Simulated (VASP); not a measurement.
# Bi (R-3m) in VASP: a series of runs, part 2 of 3

VASP 6.6.1.

**4. Single point, PBEsol (strain +0.030 along x and y, +0.015 along z)**

Input file INCAR:

```
ALGO     = Fast           # electronic algorithm
EDIFF    = 1E-7           # SCF threshold, eV
ENCUT    = 520            # plane-wave cutoff, eV
GGA      = PS             # functional
ISIF     = 2              # what is computed and relaxed
ISMEAR   = 0              # smearing method
LASPH    = T              # aspherical terms in the spheres
LCHARG   = F              # write CHGCAR
LREAL    = F              # projectors in reciprocal space
LWAVE    = F              # write WAVECAR
NBANDS   = 22             # bands
NELM     = 100            # most SCF steps
PREC     = Accurate       # precision mode
SIGMA    = 0.15           # smearing width, eV
```

Input file KPOINTS:

```
k-points
0
Gamma
  12 12 12
```

Input file POSCAR:

```
Bi
1.0
    2.3411896687      1.3516864855      4.0133100000
   -2.3411896687      1.3516864855      4.0133100000
    0.0000000000     -2.7033729709      4.0133100000
Bi
2
Direct
    0.2338900000      0.2338900000      0.2338900000
    0.7661100000      0.7661100000      0.7661100000
```

Potentials or basis: VASP PAW PBE potentials, release 64 (Bi_d).

Launch:

```sh
> cat potpaw_PBE.64/Bi_d/POTCAR > POTCAR
> mpirun -np 1 vasp_std > vasp.out
```

OUTCAR:

```text
EDIFF = 1E-7
   ENCUT = 520
   GGA = PS
   ISIF = 2
   ISMEAR = 0
   LASPH = T
   LREAL = F
   NELM = 100
   PREC = Accurate

 ion  position               nearest neighbor table
   1  0.234  0.234  0.234-   2 3.15   2 3.15   2 3.15   2 3.61   2 3.61   2 3.61
   2  0.766  0.766  0.766-   1 3.15   1 3.15   1 3.15   1 3.61   1 3.61   1 3.61

  LATTYP: Found a trigonal (rhomboedric) cell.
 ALAT       =     4.8388927014
 COS(alpha) =     0.5318217764

  Lattice vectors:

 A1 = (   2.3411896687,   1.3516864855,   4.0133100000)
 A2 = (  -2.3411896687,   1.3516864855,   4.0133100000)
 A3 = (   0.0000000000,  -2.7033729709,   4.0133100000)

Analysis of symmetry for initial positions (statically):
=====================================================================
 Subroutine PRICEL returns:
 Original cell was already a primitive cell.

 Routine SETGRP: Setting up the symmetry group for a
 trigonal (rhombohedral) supercell.

 Subroutine GETGRP returns: Found 12 space group operations
 (whereof 12 operations were pure point group operations)
 out of a pool of 12 trial point group operations.

The static configuration has the point symmetry D_3d.

Analysis of symmetry for dynamics (positions and initial velocities):
=====================================================================
 Subroutine PRICEL returns:
 Original cell was already a primitive cell.

 Routine SETGRP: Setting up the symmetry group for a
 trigonal (rhombohedral) supercell.

 Subroutine GETGRP returns: Found 12 space group operations
 (whereof 12 operations were pure point group operations)
 out of a pool of 12 trial point group operations.

The dynamic configuration has the point symmetry D_3d.

 Subroutine INISYM returns: Found 12 space group operations
 (whereof 12 operations are pure point group operations),
 and found     1 'primitive' translations

[... 111 lines left out ...]
   IALGO  =     68    algorithm
   IMIX   =      4    mixing-type and parameters
     AMIX     =   0.40;   BMIX     =  1.00
     AMIX_MAG =   1.60;   BMIX_MAG =  1.00
  volume/ion in A,a.u.               =      38.10       257.12
  Fermi-wavevector in a.u.,A,eV,Ry     =   1.199848  2.267385 19.587442  1.439636
  Thomas-Fermi vector in A             =   2.335700
   LORBIT       =      0    0 simple, 1 ext, 2 COOP (PROOUT), +10 PAW based schemes
   GGA     = PS    functional components
   LHFCALC =     F    Hartree Fock is set to
   AEXX    =    0.0000 exact exchange contribution
   IVDW    =     0    specifies the selected vdW correction
   LEPSILON=     F    determine dielectric tensor
   LRPA    =     F    only Hartree local field effects (RPA)
 non-spin polarized calculation
 RMM-DIIS sequential band-by-band and
 Gauss-broadening in eV      SIGMA  =   0.15
  energy-cutoff  :      520.00
  volume of cell :       76.20
 maximum number of plane-waves:      2077
   NGX = 17   NGY = 17   NGZ = 17

 number of electron      30.0000003 magnetization

 Free energy of the ion-electron system (eV)
  ---------------------------------------------------
  ext. energy  EPLUGINS =         0.00000000
  ---------------------------------------------------
  free energy    TOTEN  =        -8.52172070 eV

  energy without entropy =       -8.51919654  energy(sigma->0) =       -8.52045862

 E-fermi :   5.2553     XC(G=0):  -9.3394

 val. band max:        5.2286613606   @ k =   0.4167   0.0833   0.0833
 cond. band min:       5.3137899416   @ k =   0.4167   0.0000  -0.0000
 fundamental gap:      0.0851285811
 Fermi energy:         5.2552995744

 k-point     1 :       0.0000    0.0000    0.0000
  band No.  band energies     occupation
      1     -17.4458      2.00000
      2     -17.4458      2.00000
      3     -17.3272      2.00000
      4     -17.3272      2.00000
      5     -17.3123      2.00000
      6     -17.1859      2.00000
[... 589 lines left out ...]
     21      13.0974      0.00000
     22      15.1380      0.00000

 [... further k-points ...]

------------------------ aborting loop because EDIFF is reached ----------------------------------------

  FORCE on cell =-STRESS in cart. coord.  units (eV):
  Direction    XX          YY          ZZ          XY          YZ          ZX
  --------------------------------------------------------------------------------------
  -------------------------------------------------------------------------------------
  Total       -1.8881331     -1.8881331     -1.3948056      0.0000000     -0.0000000      0.0000000
  in kB      -39.6987338    -39.6987338    -29.3263320      0.0000000     -0.0000000      0.0000000
  external PRESSURE =     -36.2412665 kB  Pullay stress =       0.0000000 kB

 VOLUME and BASIS-vectors are now :
 -----------------------------------------------------------------------------
  energy-cutoff  :      520.00
  volume of cell :       76.20
      direct lattice vectors                 reciprocal lattice vectors
     2.341189669  1.351686485  4.013310000     0.213566635  0.123302754  0.083056961
    -2.341189669  1.351686485  4.013310000    -0.213566635  0.123302754  0.083056961
     0.000000000 -2.703372971  4.013310000     0.000000000 -0.246605509  0.083056961

 POSITION                                       TOTAL-FORCE (eV/Angst)
 -----------------------------------------------------------------------------------
      0.00000      0.00000      2.81602         0.000000     -0.000000     -0.147938
      0.00000      0.00000      9.22391         0.000000      0.000000      0.147938
 -----------------------------------------------------------------------------------
    total drift:                                0.000000     -0.000000      0.000000

  FREE ENERGIE OF THE ION-ELECTRON SYSTEM (eV)
  ---------------------------------------------------
  free  energy   TOTEN  =        -8.5217206985 eV

  energy  without entropy=       -8.5191965402  energy(sigma->0) =       -8.52045862
```

OSZICAR:

```text
N       E                     dE             d eps       ncg     rms          rms(c)
DAV:   1     0.302637524553E+03    0.30264E+03   -0.16149E+04  8330   0.160E+03
DAV:   2     0.170467632813E+02   -0.28559E+03   -0.27854E+03  8484   0.424E+02
DAV:   3    -0.765065569132E+01   -0.24697E+02   -0.24433E+02 10130   0.141E+02
DAV:   4    -0.850053587095E+01   -0.84988E+00   -0.84951E+00 10284   0.289E+01
DAV:   5    -0.853530254366E+01   -0.34767E-01   -0.34766E-01 11772   0.523E+00    0.102E+00
RMM:   6    -0.852488689005E+01    0.10416E-01   -0.17720E-02  9886   0.146E+00    0.610E-01
RMM:   7    -0.852138740981E+01    0.34995E-02   -0.18508E-02  9652   0.134E+00    0.114E-01
RMM:   8    -0.852153670670E+01   -0.14930E-03   -0.41193E-03 11202   0.744E-01    0.235E-02
RMM:   9    -0.852172108183E+01   -0.18438E-03   -0.19137E-03 14200   0.336E-01    0.318E-02
RMM:  10    -0.852176003973E+01   -0.38958E-04   -0.19136E-04 13691   0.117E-01    0.507E-02
RMM:  11    -0.852172373712E+01    0.36303E-04   -0.51688E-05  9736   0.830E-02    0.131E-02
RMM:  12    -0.852172196056E+01    0.17766E-05   -0.20694E-05 11656   0.437E-02    0.724E-03
RMM:  13    -0.852172202140E+01   -0.60835E-07   -0.58240E-06 12949   0.193E-02    0.586E-03
RMM:  14    -0.852172187773E+01    0.14367E-06   -0.10279E-06  9712   0.786E-03    0.499E-03
RMM:  15    -0.852172069124E+01    0.11865E-05   -0.17319E-06 10807   0.163E-02    0.209E-03
RMM:  16    -0.852172069851E+01   -0.72723E-08   -0.26320E-07  5851   0.388E-03
   1 F= -.85217207E+01 E0= -.85204586E+01  d E =-.252416E-02
```

stdout:

```text
POSCAR found type information on POSCAR Bi
 POSCAR found :  1 types and       2 ions
 scaLAPACK will be used
 -----------------------------------------------------------------------------
|                                                                             |
|                                                                             |
|     You enforced a specific xc type in the INCAR file but a different       |
|     I HOPE YOU KNOW WHAT YOU ARE DOING!                                     |
|                                                                             |
 -----------------------------------------------------------------------------

 LDA part: xc-table for (Slater+PW92), standard interpolation
 POSCAR, INCAR and KPOINTS ok, starting setup
 FFT: planning ... GRIDC
 FFT: planning ... GRID_SOFT
 FFT: planning ... GRID
 WAVECAR not read
 entering main loop
WARNING in EDDRMM: call to ZHEGV failed, returncode =   8  4     22
WARNING in EDDRMM: call to ZHEGV failed, returncode =   8  4     21
WARNING in EDDRMM: call to ZHEGV failed, returncode =   8  4     21
WARNING in EDDRMM: call to ZHEGV failed, returncode =   8  4     22
 num prob RMM:  16    -0.852172069851E+01   -0.72723E-08   -0.26320E-07  5851   0.388E-03
```

It took 2.3 min on 1 thread of Intel Xeon 6975P-C (Granite Rapids), shared host; peak memory 0.37 GiB.

What came out:

| Property | Result |
| --- | --- |
| Free energy | -8.5217 eV |
| Pressure | -3.6 GPa |
| Largest force | 0.148 eV/Å |
| Band gap on the k mesh | zero (bands 15 and 16 overlap by 0.17 eV) |

Forces on the atoms (eV/Å):
```
Bi   0.000  0.000 -0.148
Bi   0.000  0.000  0.148
```

Levels at points of the mesh, in eV from the Fermi level:
| k point | band 13 | band 14 | band 15 | band 16 | band 17 | band 18 |
| --- | --- | --- | --- | --- | --- | --- |
| (0.00, 0.00, 0.00) | -1.20 | -1.11 | -1.11 | 2.40 | 2.83 | 2.83 |
| (0.50, 0.00, 0.00) | -1.14 | -1.04 | -0.26 | -0.23 | 0.64 | 1.05 |
| (0.50, 0.50, 0.00) | -4.24 | -2.65 | -2.64 | 2.45 | 4.60 | 5.11 |
| (0.50, 0.50, 0.50) | -1.00 | -0.56 | -0.56 | 0.60 | 0.68 | 0.68 |

Caveat: the cell differs from its parent crystal (strain +0.030 along x and y, +0.015 along z); the cell stands under tension; the PAW data sets were made with another functional, which shifts forces and pressure a little; spin-orbit coupling is left out, which moves the levels of the heavy elements.

(Continued in part 3 of 3.)

The gap in the log of VASP goes by the Fermi energy; the results here count the filled bands.